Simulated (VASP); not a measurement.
Wanted: the native input for a VASP 6.6.1 run.

| Property | Result |
| --- | --- |
| Task | single point |
| Functional | PBE |
| Potentials or basis | VASP PAW PBE potentials, release 64 (Pa, S) |
| Cutoff | 520 eV |
| k mesh | 8 × 8 × 8 |
| Occupations | gaussian, width 0.05 eV |
| Spin | collinear spin |
| Starting moments | [1.1, 0.0] μB |
| Hubbard terms | Pa f U = 3.0 eV |
| Dipole correction | no |
| k mesh for the DOS | 12 × 12 × 12 |
| Occupations for the DOS | tetrahedron |
| Further INCAR settings | ALGO = Normal; EDIFF = 1e-06; NBANDS = 20 |

Crystal: PaS.

```
CELL_PARAMETERS angstrom
3.49775 0.00000 0.00000
0.00000 3.49775 0.00000
0.00000 0.00000 3.49775
ATOMIC_POSITIONS crystal
Pa 0.00000 0.00000 0.00000
S 0.50000 0.50000 0.50000
```

The input as run:

POSCAR

```
PaS
1.0
    3.4977527575      0.0000000000      0.0000000000
    0.0000000000      3.4977527575      0.0000000000
    0.0000000000      0.0000000000      3.4977527575
Pa S
1 1
Direct
    0.0000000000      0.0000000000      0.0000000000
    0.5000000000      0.5000000000      0.5000000000
```

INCAR.step1

```
PREC = Accurate
ENCUT = 520
EDIFF = 1E-6
ISMEAR = 0
SIGMA = 0.05
LREAL = F
LASPH = T
NELM = 150
ALGO = Normal
ISIF = 2
LWAVE = F
LCHARG = T
ISPIN = 2
MAGMOM = 1.1 0
LMAXMIX = 6
LDAU = T
LDAUTYPE = 2
LDAUL = 3 -1
LDAUU = 3 0
LDAUJ = 0 0
LDAUPRINT = 1
GGA = PE
NBANDS = 20
```

KPOINTS.step1

```
regular mesh
0
Gamma
  8 8 8
```

INCAR.step2

```
PREC = Accurate
ENCUT = 520
EDIFF = 1E-6
ISMEAR = -5
SIGMA = 0.05
LREAL = F
LASPH = T
NELM = 150
ALGO = Normal
ISIF = 2
LWAVE = F
LCHARG = F
ISPIN = 2
MAGMOM = 1.1 0
LORBIT = 11
LMAXMIX = 6
LDAU = T
LDAUTYPE = 2
LDAUL = 3 -1
LDAUU = 3 0
LDAUJ = 0 0
LDAUPRINT = 1
GGA = PE
NBANDS = 20
NEDOS = 1001
ICHARG = 11
```

KPOINTS.step2

```
regular mesh
0
Gamma
  12 12 12
```

Potentials or basis: VASP PAW PBE potentials, release 64 (Pa, S).

Launch:

```bash
$ cat potpaw_PBE.64/Pa/POTCAR potpaw_PBE.64/S/POTCAR > POTCAR
$ cp INCAR.step1 INCAR
$ cp KPOINTS.step1 KPOINTS
$ mpirun -np 1 vasp_std > vasp.out
$ cp INCAR.step2 INCAR
$ cp KPOINTS.step2 KPOINTS
$ mpirun -np 1 vasp_std > vasp.out
```

It gave:

The net moment is 1.35 μB per cell, the site moments are Pa +1.19; S -0.04 μB and the valence electrons inside the program's atomic spheres are Pa 10.59; S 3.70.

Wall time 66 s on 1 thread of Intel(R) Xeon(R) 6975P-C (Granite Rapids) (shared host), peak memory 0.26 GiB.
